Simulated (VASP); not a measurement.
# ZrO2 (m.bB) (Fm-3m) in VASP: notebook

The runs below take ZrO2 (m.bB) through single point, with PBE.

Everything below comes from runs of VASP 6.6.1. Logs are shortened: lines on timing, memory, paths and dates and some standing lists are left out, and cuts for length are marked.

### 1 The cell of the first run

It takes space group Fm-3m (No. 225, cubic). The conventional cell has a = 5.116 Å, b = 5.116 Å, c = 5.116 Å, α = 90.00°, β = 90.00°, γ = 90.00°. Zr (site symmetry m-3m) has 8 O at 2.22 Å within 2.9 Å. O (site symmetry -43m) has 4 Zr at 2.22 Å and 6 O at 2.56 Å within 2.9 Å.

### 2 Single point, PBE

Contents of INCAR:

```
SYSTEM = ZrO2
  PREC = Accurate
  ENCUT = 600
  EDIFF = 1E-6
  ISMEAR = 0
  SIGMA = 0.02
  LREAL = .False.
  LASPH = .True.
  NELM = 120
  ALGO = Normal
  ISIF = 2
  LWAVE = .False.
  LCHARG = .False.
  GGA = PE
  NBANDS = 19
  GGA_COMPAT = .False.
```

Contents of KPOINTS:

```
regular mesh
0
Gamma
  8 8 8
  0 0 0
```

Contents of POSCAR:

```
ZrO2
1.0
    0.0000000000      2.5578903959      2.5578903959
    2.5578903959      0.0000000000      2.5578903959
    2.5578903959      2.5578903959      0.0000000000
Zr O
1 2
Direct
    0.0000000000      0.0000000000      0.0000000000
    0.2500000000      0.2500000000      0.2500000000
    0.7500000000      0.7500000000      0.7500000000
```

Potentials or basis: VASP PAW PBE potentials, release 64 (Zr_sv, O).

On the command line:

```
> cat potpaw_PBE.64/Zr_sv/POTCAR potpaw_PBE.64/O/POTCAR > POTCAR
> mpirun -np 1 vasp_std > vasp.out
```

OUTCAR:

```text
SYSTEM = ZrO2
   PREC = Accurate
   ENCUT = 600
   EDIFF = 1E-6
   ISMEAR = 0
   LREAL = .False.
   LASPH = .True.
   NELM = 120
   ISIF = 2
   GGA = PE

 ion  position               nearest neighbor table
   1  0.000  0.000  0.000-   2 2.22   3 2.22   3 2.22   3 2.22   3 2.22   2 2.22   2 2.22   2 2.22

   2  0.250  0.250  0.250-   1 2.22   1 2.22   1 2.22   1 2.22
   3  0.750  0.750  0.750-   1 2.22   1 2.22   1 2.22   1 2.22

  LATTYP: Found a face centered cubic cell.
 ALAT       =     5.1157807918

  Lattice vectors:

 A1 = (   0.0000000000,   2.5578903959,   2.5578903959)
 A2 = (   2.5578903959,   0.0000000000,   2.5578903959)
 A3 = (   2.5578903959,   2.5578903959,   0.0000000000)

Analysis of symmetry for initial positions (statically):
=====================================================================
 Subroutine PRICEL returns:
 Original cell was already a primitive cell.

 Routine SETGRP: Setting up the symmetry group for a
 face centered cubic supercell.

 Subroutine GETGRP returns: Found 48 space group operations
 (whereof 48 operations were pure point group operations)
 out of a pool of 48 trial point group operations.

The static configuration has the point symmetry O_h .

Analysis of symmetry for dynamics (positions and initial velocities):
=====================================================================
 Subroutine PRICEL returns:
 Original cell was already a primitive cell.

 Routine SETGRP: Setting up the symmetry group for a
 face centered cubic supercell.

 Subroutine GETGRP returns: Found 48 space group operations
 (whereof 48 operations were pure point group operations)
 out of a pool of 48 trial point group operations.

The dynamic configuration has the point symmetry O_h .

 Subroutine INISYM returns: Found 48 space group operations
 (whereof 48 operations are pure point group operations),
 and found     1 'primitive' translations

----------------------------------------------------------------------------------------

                                     Primitive cell

  volume of cell :      33.4715

  direct lattice vectors                    reciprocal lattice vectors
     0.000000000  2.557890396  2.557890396    -0.195473583  0.195473583  0.195473583
     2.557890396  0.000000000  2.557890396     0.195473583 -0.195473583  0.195473583
     2.557890396  2.557890396  0.000000000     0.195473583  0.195473583 -0.195473583

  length of vectors
     3.617403289  3.617403289  3.617403289     0.338570177  0.338570177  0.338570177

  position of ions in fractional coordinates (direct lattice)
     0.000000000  0.000000000  0.000000000
     0.250000000  0.250000000  0.250000000
     0.750000000  0.750000000  0.750000000

  ion indices of the primitive-cell ions
   primitive index   ion index
                 1           1
                 2           2
                 3           3

----------------------------------------------------------------------------------------

 KPOINTS: regular mesh

Automatic generation of k-mesh.
 Grid dimensions read from file:
 generate k-points for:    8    8    8

 Generating k-lattice:

  Cartesian coordinates                     Fractional coordinates (reciprocal lattice)
    -0.024434198  0.024434198  0.024434198     0.125000000  0.000000000  0.000000000
     0.024434198 -0.024434198  0.024434198     0.000000000  0.125000000  0.000000000
     0.024434198  0.024434198 -0.024434198     0.000000000  0.000000000  0.125000000

  Length of vectors
     0.042321272  0.042321272  0.042321272

  Shift w.r.t. Gamma in fractional coordinates (k-lattice)
     0.000000000  0.000000000  0.000000000

 Subroutine IBZKPT returns following result:
 ===========================================

 Found     29 irreducible k-points:

 Following reciprocal coordinates:
            Coordinates               Weight
  0.000000  0.000000  0.000000      1.000000
  0.125000  0.000000  0.000000      8.000000
  0.250000  0.000000  0.000000      8.000000
  0.375000  0.000000  0.000000      8.000000
  0.500000  0.000000  0.000000      4.000000
  0.125000  0.125000  0.000000      6.000000
[... 16 lines left out ...]
  0.500000  0.250000  0.125000     48.000000
 -0.375000  0.250000  0.125000     24.000000
 [... further k-points ...]
   k-points           NKPTS =     29   k-points in BZ     NKDIM =     29   number of bands    NBANDS=     19
   number of dos      NEDOS =    301   number of ions     NIONS =      3
   total plane-waves  NPLWV =  27000
   dimension x,y,z NGX =    30 NGY =   30 NGZ =   30
   dimension x,y,z NGXF=    60 NGYF=   60 NGZF=   60
   ions per type =               1   2
   NGX,Y,Z   is equivalent  to a cutoff of  13.79, 13.79, 13.79 a.u.
   NGXF,Y,Z  is equivalent  to a cutoff of  27.57, 27.57, 27.57 a.u.
 SYSTEM =  ZrO2
   PREC   = accura    normal or accurate (medium, high low for compatibility)
   ISTART =      0    job   : 0-new  1-cont  2-samecut
   ICHARG =      2    charge: 1-file 2-atom 10-const
   ISPIN  =      1    spin polarized calculation?
   LNONCOLLINEAR =      F non collinear calculations
   LSORBIT =      F    spin-orbit coupling
   LASPH  =      T    aspherical Exc in radial PAW
   ENCUT  =  600.0 eV  44.10 Ry    6.64 a.u.   7.22  7.22  7.22*2*pi/ulx,y,z
   NELM   =    120;   NELMIN=  2; NELMDL= -5     # of ELM steps
   EDIFF  = 0.1E-05   stopping-criterion for ELM
   LREAL  =      F    real-space projection
   EDIFFG = 0.1E-04   stopping-criterion for IOM
   NSW    =      0    number of steps for IOM
   IBRION =     -1    ionic relax: 0-MD 1-quasi-New 2-CG
   NFREE  =      0    steps in history (QN), initial steepest desc. (CG)
   ISIF   =      2    stress and relaxation
   ISYM   =      2    0-nonsym 1-usesym 2-fastsym
   POTIM  = 0.5000    time-step for ionic-motion
   TEBEG  =    0.0;   TEEND  =   0.0 temperature during run
   PSTRESS=    0.0 pullay stress
   NELECT =      24.0000    total number of electrons
   NUPDOWN=      -1.0000    fix difference up-down
   EMIN   =  10.00;   EMAX   =-10.00  energy-range for DOS
   EFERMI =   0.00;   METHOD = LEGACY
   ISMEAR =     0;   SIGMA  =   0.02  broadening in eV -4-tet -1-fermi 0-gaus
   EFERMI_NEDOS =   21; number of points for ismear=-14 and -15
   IALGO  =     38    algorithm
   IMIX   =      4    mixing-type and parameters
     AMIX     =   0.40;   BMIX     =  1.00
     AMIX_MAG =   1.60;   BMIX_MAG =  1.00
  volume/ion in A,a.u.               =      11.16        75.29
  Fermi-wavevector in a.u.,A,eV,Ry     =   1.465278  2.768974 29.212241  2.147039
  Thomas-Fermi vector in A             =   2.581154
   LORBIT       =      0    0 simple, 1 ext, 2 COOP (PROOUT), +10 PAW based schemes
   GGA     = PE    functional components
   LHFCALC =     F    Hartree Fock is set to
   AEXX    =    0.0000 exact exchange contribution
   IVDW    =     0    specifies the selected vdW correction
   LEPSILON=     F    determine dielectric tensor
   LRPA    =     F    only Hartree local field effects (RPA)
 non-spin polarized calculation
 Gauss-broadening in eV      SIGMA  =   0.02
  energy-cutoff  :      600.00
  volume of cell :       33.47
 maximum number of plane-waves:      1139
 NGX is ok and might be reduce to    30
   NGX = 15   NGY = 15   NGZ = 15

 number of electron      23.9999994 magnetization

 Free energy of the ion-electron system (eV)
  ---------------------------------------------------
  ext. energy  EPLUGINS =         0.00000000
  ---------------------------------------------------
  free energy    TOTEN  =       -28.57332157 eV

  energy without entropy =      -28.57332157  energy(sigma->0) =      -28.57332157

 E-fermi :   7.1444     XC(G=0): -11.7012

 val. band max:        7.0510982852   @ k =   0.5000   0.5000   0.0000
 cond. band min:      10.3630899202   @ k =   0.0000   0.0000   0.0000
 fundamental gap:      3.3119916350
 Fermi energy:         7.1444146799

 k-point     1 :       0.0000    0.0000    0.0000
  band No.  band energies     occupation
      1     -41.1085      2.00000
      2     -18.9268      2.00000
      3     -18.9268      2.00000
      4     -18.9268      2.00000
      5     -11.0722      2.00000
      6      -8.5711      2.00000
[... 11 lines left out ...]
     18      16.2357      0.00000
     19      21.3148      0.00000

 k-point     2 :       0.1250    0.0000    0.0000
  band No.  band energies     occupation
      1     -41.1023      2.00000
      2     -19.0300      2.00000
      3     -18.9365      2.00000
      4     -18.9365      2.00000
      5     -10.8649      2.00000
      6      -8.7214      2.00000
[... 11 lines left out ...]
     18      16.0159      0.00000
     19      20.9637      0.00000

 k-point     3 :       0.2500    0.0000    0.0000
  band No.  band energies     occupation
      1     -41.0871      2.00000
      2     -19.2636      2.00000
      3     -18.9597      2.00000
      4     -18.9597      2.00000
      5     -10.4141      2.00000
      6      -8.9963      2.00000
[... 11 lines left out ...]
     18      15.9975      0.00000
     19      20.2574      0.00000

 k-point     4 :       0.3750    0.0000    0.0000
  band No.  band energies     occupation
      1     -41.0718      2.00000
      2     -19.4790      2.00000
      3     -18.9827      2.00000
      4     -18.9827      2.00000
      5     -10.1434      2.00000
      6      -9.0397      2.00000
[... 11 lines left out ...]
     18      16.3594      0.00000
     19      20.3046      0.00000

 k-point     5 :       0.5000    0.0000    0.0000
  band No.  band energies     occupation
      1     -41.0655      2.00000
      2     -19.5637      2.00000
      3     -18.9922      2.00000
      4     -18.9922      2.00000
      5     -10.1242      2.00000
      6      -8.9496      2.00000
[... 11 lines left out ...]
     18      16.0431      0.00000
     19      20.8262      0.00000
[... 334 lines left out ...]
      2     -19.6148      2.00000
      3     -19.0896      2.00000
      4     -19.0896      2.00000
      5      -9.7447      2.00000
      6      -9.0415      2.00000
[... 11 lines left out ...]
     18      20.3296      0.00000
     19      20.5826      0.00000

 k-point    22 :       0.3750    0.2500    0.1250
  band No.  band energies     occupation
      1     -41.0757      2.00000
      2     -19.3366      2.00000
      3     -19.0625      2.00000
      4     -18.9901      2.00000
      5     -10.0036      2.00000
      6      -9.2388      2.00000
[... 11 lines left out ...]
     18      16.6793      0.00000
     19      21.0161      0.00000

 k-point    23 :       0.5000    0.2500    0.1250
  band No.  band energies     occupation
      1     -41.0634      2.00000
      2     -19.4386      2.00000
      3     -19.1474      2.00000
      4     -19.0164      2.00000
      5      -9.7457      2.00000
      6      -9.2767      2.00000
[... 11 lines left out ...]
     18      17.5128      0.00000
     19      21.1594      0.00000

 k-point    24 :      -0.3750    0.2500    0.1250
  band No.  band energies     occupation
      1     -41.0583      2.00000
      2     -19.4769      2.00000
      3     -19.1829      2.00000
      4     -19.0293      2.00000
      5      -9.7513      2.00000
      6      -9.1680      2.00000
[... 11 lines left out ...]
     18      17.6367      0.00000
     19      21.3986      0.00000

 [... further k-points ...]
[... 5 lines left out ...]
  --------------------------------------------------------------------------------------
  -------------------------------------------------------------------------------------
  Total        0.0170843      0.0170843      0.0170843      0.0000000     -0.0000000     -0.0000000
  in kB        0.8177735      0.8177735      0.8177735      0.0000000     -0.0000000     -0.0000000
  external PRESSURE =       0.8177735 kB  Pullay stress =       0.0000000 kB

 VOLUME and BASIS-vectors are now :
 -----------------------------------------------------------------------------
  energy-cutoff  :      600.00
  volume of cell :       33.47
      direct lattice vectors                 reciprocal lattice vectors
     0.000000000  2.557890396  2.557890396    -0.195473583  0.195473583  0.195473583
     2.557890396  0.000000000  2.557890396     0.195473583 -0.195473583  0.195473583
     2.557890396  2.557890396  0.000000000     0.195473583  0.195473583 -0.195473583

 POSITION                                       TOTAL-FORCE (eV/Angst)
 -----------------------------------------------------------------------------------
      0.00000      0.00000      0.00000        -0.000000      0.000000      0.000000
      1.27895      1.27895      1.27895         0.000000      0.000000     -0.000000
      3.83684      3.83684      3.83684        -0.000000     -0.000000      0.000000
 -----------------------------------------------------------------------------------
    total drift:                                0.000000     -0.000000      0.000000

  FREE ENERGIE OF THE ION-ELECTRON SYSTEM (eV)
  ---------------------------------------------------
  free  energy   TOTEN  =       -28.5733215707 eV

  energy  without entropy=      -28.5733215707  energy(sigma->0) =      -28.57332157
```

Wall time 38 s (1 thread of Intel Xeon Platinum 8375C at 2.90GHz (Ice Lake), shared host); peak memory 0.18 GiB.

Results:

* Free energy: -28.5733 eV
* Pressure: 0.1 GPa
* Band gap on the k mesh: 3.31 eV, indirect (least direct gap 3.74 eV)

Levels at points of the mesh, in eV from the valence-band top:
| k point | band 10 | band 11 | band 12 | band 13 | band 14 | band 15 |
| --- | --- | --- | --- | --- | --- | --- |
| (0.00, 0.00, 0.00) | -0.53 | -0.53 | -0.53 | 3.31 | 3.31 | 6.47 |
| (0.50, 0.00, 0.00) | -2.46 | -1.63 | -1.63 | 3.94 | 3.94 | 5.95 |
| (0.50, 0.50, 0.00) | -1.49 | -1.49 | 0.00 | 3.74 | 4.66 | 5.70 |

A k mesh can miss the band edges. A hybrid or GW would open this gap; PBE tends to underestimate it.

### 3 Single point, PBE

Contents of INCAR:

```
ALGO = Normal
EDIFF = 1E-6
ENCUT = 600
GGA = PE
GGA_COMPAT = False
ISIF = 2
ISMEAR = 0
LASPH = True
LCHARG = False
LREAL = False
LWAVE = False
NBANDS = 19
NELM = 120
PREC = Accurate
SIGMA = 0.02
```

Contents of KPOINTS:

```
k-points
0
Gamma
  8 8 8
```

POSCAR is that of step 2.

Potentials or basis: VASP PAW PBE potentials, release 64 (Zr_sv, O).

On the command line:

```
> cat potpaw_PBE.64/Zr_sv/POTCAR potpaw_PBE.64/O/POTCAR > POTCAR
> mpirun -np 1 vasp_std > vasp.out
```

Wall time 34 s (1 thread of Intel Xeon Platinum 8375C at 2.90GHz (Ice Lake), shared host); peak memory 0.17 GiB.

It converged, with:

| Property | Result |
| --- | --- |
| Free energy | -28.5733 eV |
| Pressure | 0.1 GPa |
| Band gap on the k mesh | 3.31 eV, indirect (least direct gap 3.74 eV) |

Levels at points of the mesh, in eV from the valence-band top:
```csv
k point,band 9,band 10,band 11,band 12,band 13,band 14,band 15,band 16
"(0.00, 0.00, 0.00)",-5.14,-0.53,-0.53,-0.53,3.31,3.31,6.47,9.18
"(0.50, 0.00, 0.00)",-2.50,-2.46,-1.63,-1.63,3.94,3.94,5.95,8.30
"(0.50, 0.50, 0.00)",-3.12,-1.49,-1.49,0.00,3.74,4.66,5.70,7.15
```

A k mesh can miss the band edges. Expect the measured gap to be larger: semilocal functionals such as PBE lack the derivative discontinuity.
